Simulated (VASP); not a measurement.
Crystal: BeS.

```
Be S
1.0
     0.04464    2.43026    2.43026
     2.43026    0.04464    2.43026
     2.43026    2.43026    0.04464
Be S
1 1
Direct
  0.00099 0.00099 0.00099
  0.24901 0.24901 0.24901
```

This cell differs from its parent crystal: epitaxial 111 strain -2.0%.

Base run:

| Item | Value |
| --- | --- |
| Program | VASP 6.6.1 |
| Functional | PBE |
| Potentials or basis | VASP PAW PBE potentials, release 64 (Be, S) |
| Cutoff | 520 eV |
| k mesh | 6 × 6 × 6 |
| Occupations | gaussian, width 0.01 eV |
| Spin | no spin polarisation |

Its results: band gap on the k mesh 2.97 eV, indirect (least direct gap 5.23 eV); pressure 3.8 GPa.

**Question.** The run is repeated on the same cell with these changes: functional from PBE to HSE06. What comes out?

**Answer.** Band gap on the k mesh 3.91 eV, indirect (least direct gap 6.39 eV); pressure 2.3 GPa.

HSE06 gives the wider gap, since exact exchange removes part of the self-interaction.

Caveats: the PAW data sets were made with another functional, which shifts forces and pressure a little (some runs).

A k mesh can miss the band edges.

Wall time of the runs with 2 atoms in the input: PBE single point, 12 s on one MPI rank of Intel Xeon 6975P-C; HSE06 single point, 5.8 min on one MPI rank of Intel Xeon 6975P-C (Granite Rapids). Launch command: `mpirun -np 1 vasp_std > vasp.out`. Each time covers all that its run computed. The hosts were shared, so the times are rough.
